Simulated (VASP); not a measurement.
# Ga3As3CO in VASP: single point with PBE+D3(BJ)

Aim: the single point of Ga3As3CO with PBE+D3(BJ).

Program: VASP 6.6.1. These are calculated values, not measurements. Logs are shortened: lines on timing, memory, paths and dates and some standing lists are left out, and cuts for length are marked.

## Step 1: The cell of the first run

The cell holds a slab with vacuum, 8 atoms: a = 4.014 Å, b = 5.676 Å, c = 23.335 Å, α = 90.00°, β = 90.00°, γ = 90.00°.

## Step 2: Single point, PBE+D3(BJ)

Contents of INCAR:

```
SYSTEM = Ga3As3CO
ALGO     = Normal         ! electronic algorithm
DIPOL    = 0.5 0.5 0.326
EDIFF    = 1E-6           ! SCF threshold, eV
ENCUT    = 520            ! plane-wave cutoff, eV
GGA      = PE             ! functional
IDIPOL   = 3            
ISIF     = 2              ! what is computed and relaxed
ISMEAR   = 0              ! smearing method
IVDW     = 12             ! dispersion correction
LASPH    = .True.         ! aspherical terms in the spheres
LCHARG   = .False.        ! write CHGCAR
LDIPOL   = .True.       
LREAL    = .False.        ! projectors in reciprocal space
LWAVE    = .False.        ! write WAVECAR
NBANDS   = 42             ! bands
NELM     = 100            ! most SCF steps
PREC     = Accurate       ! precision mode
SIGMA    = 0.05           ! smearing width, eV
```

Contents of KPOINTS:

```
k-points
0
Gamma
  7 5 1
  0 0 0
```

Contents of POSCAR:

```
Ga3As3CO
1.0
    4.0137031111      0.0000000000      0.0000000000
    0.0000000000      5.6762333751      0.0000000000
    0.0000000000      0.0000000000     23.3352699083
Ga As O C
3 3 1 1
Direct
    0.5000000000      0.5000000000      0.1714143447
    0.0000000000      0.0653835255      0.2680035048
    0.5000000000      0.4894639609      0.3228546357
    0.0000000000      0.2500000000      0.1714143447
    0.5000000000      0.8102208698      0.2504948966
    0.0000000000      0.2887573198      0.3593388866
    0.3333333333      0.2887573198      0.5093264383
    0.3333333333      0.2887573198      0.5586080624
```

Potentials or basis: VASP PAW PBE potentials, release 64 (Ga_d, As, O, C).

Command:

```console
cat potpaw_PBE.64/Ga_d/POTCAR potpaw_PBE.64/As/POTCAR potpaw_PBE.64/O/POTCAR potpaw_PBE.64/C/POTCAR > POTCAR
mpirun -np 1 vasp_std > vasp.out
```

OUTCAR:

```text
SYSTEM = Ga3As3CO
   EDIFF = 1E-6
   ENCUT = 520
   GGA = PE
   ISIF = 2
   ISMEAR = 0
   IVDW = 12
   LASPH = .True.
   LREAL = .False.
   NELM = 100
   PREC = Accurate
 IVDW          = 12

 ion  position               nearest neighbor table
   1  0.500  0.500  0.171-   4 2.46   4 2.46   5 2.55
   2  0.000  0.065  0.268-   6 2.48   4 2.49   5 2.51   5 2.51
   3  0.500  0.489  0.323-   6 2.46   6 2.46   5 2.48
   4  0.000  0.250  0.171-   1 2.46   1 2.46   2 2.49
   5  0.500  0.810  0.250-   3 2.48   2 2.51   2 2.51   1 2.55
   6  0.000  0.289  0.359-   3 2.46   3 2.46   2 2.48
   7  0.333  0.289  0.509-   8 1.15
   8  0.333  0.289  0.559-   7 1.15

  LATTYP: Found a simple orthorhombic cell.
 ALAT       =     4.0137031111
 B/A-ratio  =     1.4142135624
 C/A-ratio  =     5.8139003465

  Lattice vectors:

 A1 = (   4.0137031111,   0.0000000000,   0.0000000000)
 A2 = (   0.0000000000,   5.6762333751,   0.0000000000)
 A3 = (   0.0000000000,   0.0000000000,  23.3352699083)

Analysis of symmetry for initial positions (statically):
=====================================================================
 Subroutine PRICEL returns:
 Original cell was already a primitive cell.

 Routine SETGRP: Setting up the symmetry group for a
 simple orthorhombic supercell.

 Subroutine GETGRP returns: Found  1 space group operations
 (whereof  1 operations were pure point group operations)
 out of a pool of  8 trial point group operations.

The static configuration has the point symmetry C_1 .

Analysis of symmetry for dynamics (positions and initial velocities):
=====================================================================
 Subroutine PRICEL returns:
 Original cell was already a primitive cell.

 Routine SETGRP: Setting up the symmetry group for a
 simple orthorhombic supercell.

 Subroutine GETGRP returns: Found  1 space group operations
 (whereof  1 operations were pure point group operations)
 out of a pool of  8 trial point group operations.

The dynamic configuration has the point symmetry C_1 .

 Subroutine INISYM returns: Found  1 space group operations
 (whereof  1 operations are pure point group operations),
 and found     1 'primitive' translations

----------------------------------------------------------------------------------------

                                     Primitive cell

  volume of cell :     531.6408

  direct lattice vectors                    reciprocal lattice vectors
     4.013703111  0.000000000  0.000000000     0.249146480  0.000000000  0.000000000
     0.000000000  5.676233375  0.000000000     0.000000000  0.176173165  0.000000000
     0.000000000  0.000000000 23.335269908     0.000000000  0.000000000  0.042853586

  length of vectors
     4.013703111  5.676233375 23.335269908     0.249146480  0.176173165  0.042853586

  position of ions in fractional coordinates (direct lattice)
     0.500000000  0.500000000  0.171414345
     0.000000000  0.065383526  0.268003505
     0.500000000  0.489463961  0.322854636
     0.000000000  0.250000000  0.171414345
     0.500000000  0.810220870  0.250494897
     0.000000000  0.288757320  0.359338887
     0.333333333  0.288757320  0.509326438
     0.333333333  0.288757320  0.558608062

  ion indices of the primitive-cell ions
   primitive index   ion index
                 1           1
                 2           2
                 3           3
                 4           4
                 5           5
                 6           6
                 7           7
                 8           8

----------------------------------------------------------------------------------------

 KPOINTS: k-points

Automatic generation of k-mesh.
 Grid dimensions read from file:
 generate k-points for:    7    5    1

 Generating k-lattice:

  Cartesian coordinates                     Fractional coordinates (reciprocal lattice)
     0.035592354  0.000000000  0.000000000     0.142857143  0.000000000  0.000000000
     0.000000000  0.035234633  0.000000000     0.000000000  0.200000000  0.000000000
     0.000000000  0.000000000  0.042853586     0.000000000  0.000000000  1.000000000

  Length of vectors
     0.035592354  0.035234633  0.042853586

  Shift w.r.t. Gamma in fractional coordinates (k-lattice)
     0.000000000  0.000000000  0.000000000

 Subroutine IBZKPT returns following result:
 ===========================================

 Found     18 irreducible k-points:

 Following reciprocal coordinates:
            Coordinates               Weight
  0.000000  0.000000  0.000000      1.000000
  0.142857  0.000000  0.000000      2.000000
  0.285714  0.000000  0.000000      2.000000
  0.428571  0.000000  0.000000      2.000000
  0.000000  0.200000  0.000000      2.000000
  0.142857  0.200000  0.000000      2.000000
[... 10 lines left out ...]
  0.428571  0.400000  0.000000      2.000000
  0.428571 -0.400000  0.000000      2.000000
   k-points           NKPTS =     18   k-points in BZ     NKDIM =     18   number of bands    NBANDS=     42
   number of dos      NEDOS =    301   number of ions     NIONS =      8
   total plane-waves  NPLWV = 226800
   dimension x,y,z NGX =    30 NGY =   42 NGZ =  180
   dimension x,y,z NGXF=    60 NGYF=   84 NGZF=  360
   ions per type =               3   3   1   1
   NGX,Y,Z   is equivalent  to a cutoff of  12.43, 12.30, 12.82 a.u.
   NGXF,Y,Z  is equivalent  to a cutoff of  24.85, 24.60, 25.65 a.u.
 SYSTEM =  Ga3As3CO
   PREC   = accura    normal or accurate (medium, high low for compatibility)
   ISTART =      0    job   : 0-new  1-cont  2-samecut
   ICHARG =      2    charge: 1-file 2-atom 10-const
   ISPIN  =      1    spin polarized calculation?
   LNONCOLLINEAR =      F non collinear calculations
   LSORBIT =      F    spin-orbit coupling
   LASPH  =      T    aspherical Exc in radial PAW
   ENCUT  =  520.0 eV  38.22 Ry    6.18 a.u.   7.46 10.55 43.39*2*pi/ulx,y,z
   NELM   =    100;   NELMIN=  2; NELMDL= -5     # of ELM steps
   EDIFF  = 0.1E-05   stopping-criterion for ELM
   LREAL  =      F    real-space projection
   EDIFFG = 0.1E-04   stopping-criterion for IOM
   NSW    =      0    number of steps for IOM
   IBRION =     -1    ionic relax: 0-MD 1-quasi-New 2-CG
   NFREE  =      0    steps in history (QN), initial steepest desc. (CG)
   ISIF   =      2    stress and relaxation
   ISYM   =      2    0-nonsym 1-usesym 2-fastsym
   POTIM  = 0.5000    time-step for ionic-motion
   TEBEG  =    0.0;   TEEND  =   0.0 temperature during run
   PSTRESS=    0.0 pullay stress
   NELECT =      64.0000    total number of electrons
   NUPDOWN=      -1.0000    fix difference up-down
   EMIN   =  10.00;   EMAX   =-10.00  energy-range for DOS
   EFERMI =   0.00;   METHOD = LEGACY
   ISMEAR =     0;   SIGMA  =   0.05  broadening in eV -4-tet -1-fermi 0-gaus
   EFERMI_NEDOS =   21; number of points for ismear=-14 and -15
   IALGO  =     38    algorithm
   IMIX   =      4    mixing-type and parameters
     AMIX     =   0.40;   BMIX     =  1.00
     AMIX_MAG =   1.60;   BMIX_MAG =  1.00
  volume/ion in A,a.u.               =      66.46       448.46
  Fermi-wavevector in a.u.,A,eV,Ry     =   0.808342  1.527546  8.890285  0.653418
  Thomas-Fermi vector in A             =   1.917130
   LORBIT       =      0    0 simple, 1 ext, 2 COOP (PROOUT), +10 PAW based schemes
   GGA     = PE    functional components
   LHFCALC =     F    Hartree Fock is set to
   AEXX    =    0.0000 exact exchange contribution
   IVDW    =    12    specifies the selected vdW correction
   LEPSILON=     F    determine dielectric tensor
   LRPA    =     F    only Hartree local field effects (RPA)
 non-spin polarized calculation
 Gauss-broadening in eV      SIGMA  =   0.05
  energy-cutoff  :      520.00
  volume of cell :      531.64
 maximum number of plane-waves:     14367
 NGX is ok and might be reduce to    30

 dipolmoment           0.000000      0.000000     -0.002559 electrons x Angstroem

 number of electron      64.0000015 magnetization

 dipolmoment           0.000000      0.000000      0.055903 electrons x Angstroem

 Free energy of the ion-electron system (eV)
  ---------------------------------------------------
  ext. energy  EPLUGINS =         0.00000000
  ---------------------------------------------------
  free energy    TOTEN  =       -37.54047749 eV

  energy without entropy =      -37.54047749  energy(sigma->0) =      -37.54047749

 E-fermi :  -2.0815     XC(G=0):  -3.8363

 val. band max:       -2.2794608361   @ k =   0.0000   0.0000   0.0000
 cond. band min:      -1.8790684270   @ k =   0.4286   0.0000   0.0000
 fundamental gap:      0.4003924091
 Fermi energy:        -2.0814615968

 k-point     1 :       0.0000    0.0000    0.0000
  band No.  band energies     occupation
      1     -26.7051      2.00000
      2     -17.2580      2.00000
      3     -17.1995      2.00000
      4     -17.1841      2.00000
      5     -17.1593      2.00000
      6     -17.1361      2.00000
[... 34 lines left out ...]
     41       2.1576      0.00000
     42       2.1990      0.00000

 k-point     2 :       0.1429    0.0000    0.0000
  band No.  band energies     occupation
      1     -26.7035      2.00000
      2     -17.2549      2.00000
      3     -17.1966      2.00000
      4     -17.1835      2.00000
      5     -17.1587      2.00000
      6     -17.1387      2.00000
[... 34 lines left out ...]
     41       1.9175      0.00000
     42       2.2648      0.00000

 k-point     3 :       0.2857    0.0000    0.0000
  band No.  band energies     occupation
      1     -26.6998      2.00000
      2     -17.2482      2.00000
      3     -17.1898      2.00000
      4     -17.1817      2.00000
      5     -17.1577      2.00000
      6     -17.1458      2.00000
[... 627 lines left out ...]
      4     -17.1789      2.00000
      5     -17.1598      2.00000
      6     -17.1541      2.00000
[... 34 lines left out ...]
     41       2.7154      0.00000
     42       3.0574      0.00000

 k-point    18 :       0.4286   -0.4000    0.0000
  band No.  band energies     occupation
      1     -26.6967      2.00000
      2     -17.2395      2.00000
      3     -17.1832      2.00000
      4     -17.1789      2.00000
      5     -17.1598      2.00000
      6     -17.1541      2.00000
[... 34 lines left out ...]
     41       2.7183      0.00000
     42       3.0419      0.00000

------------------------ aborting loop because EDIFF is reached ----------------------------------------

 vacuum level on the upper side and lower side of the slab       (xc-potential included)         0.007        -0.423

 Edisp (eV)   -1.25360

 E8    (eV) :    -0.5701

  FORCE on cell =-STRESS in cart. coord.  units (eV):
  Direction    XX          YY          ZZ          XY          YZ          ZX
  --------------------------------------------------------------------------------------
  -------------------------------------------------------------------------------------
  Total      -2.06854    -2.64634    -0.77154     0.00421    -0.02666     0.04957
  in kB      -6.23385    -7.97513    -2.32514     0.01268    -0.08034     0.14940
  external pressure =       -5.51 kB  Pullay stress =        0.00 kB

 VOLUME and BASIS-vectors are now :
 -----------------------------------------------------------------------------
  energy-cutoff  :      520.00
  volume of cell :      531.64
      direct lattice vectors                 reciprocal lattice vectors
     4.013703111  0.000000000  0.000000000     0.249146480  0.000000000  0.000000000
     0.000000000  5.676233375  0.000000000     0.000000000  0.176173165  0.000000000
     0.000000000  0.000000000 23.335269908     0.000000000  0.000000000  0.042853586

 POSITION                                       TOTAL-FORCE (eV/Angst)
 -----------------------------------------------------------------------------------
      2.00685      2.83812      4.00000        -0.000149     -0.313757      1.029322
      0.00000      0.37113      6.25393        -0.002517     -0.000075      0.014077
      2.00685      2.77831      7.53390         0.002860     -0.004977      0.003887
      0.00000      1.41906      4.00000         0.000491      0.317446     -1.065948
      2.00685      4.59900      5.84537        -0.001029      0.010490     -0.011715
      0.00000      1.63905      8.38527        -0.014261     -0.013454      0.037606
      1.33790      1.63905     11.88527         0.019329      0.006904      0.724430
      1.33790      1.63905     13.03527        -0.004724     -0.002576     -0.731658
 -----------------------------------------------------------------------------------
    total drift:                               -0.000176     -0.000881     -0.001967

  FREE ENERGIE OF THE ION-ELECTRON SYSTEM (eV)
  ---------------------------------------------------
  free  energy   TOTEN  =       -38.7940767538 eV

  energy  without entropy=      -38.7940767536  energy(sigma->0) =      -38.79407675

 vacuum level on the upper side and lower side of the slab         2.638         2.196
```

Wall time 12 min (1 thread of AMD EPYC 7R13 (Zen 3), shared host); peak memory 0.7 GiB.

What came out:

```yaml
Free_energy: -38.7941 eV
Largest_force: 1.112 eV/Å
Band_gap_on_the_k_mesh: 0.40 eV (least direct gap 0.75 eV)
Dispersion_energy_per_atom: -0.157 eV
```

Forces on the atoms (eV/Å):
```
Ga   0.000 -0.314  1.029
Ga  -0.003  0.000  0.014
Ga   0.003 -0.005  0.004
As   0.000  0.317 -1.066
As  -0.001  0.010 -0.012
As  -0.014 -0.013  0.038
O    0.019  0.007  0.724
C   -0.005 -0.003 -0.732
```
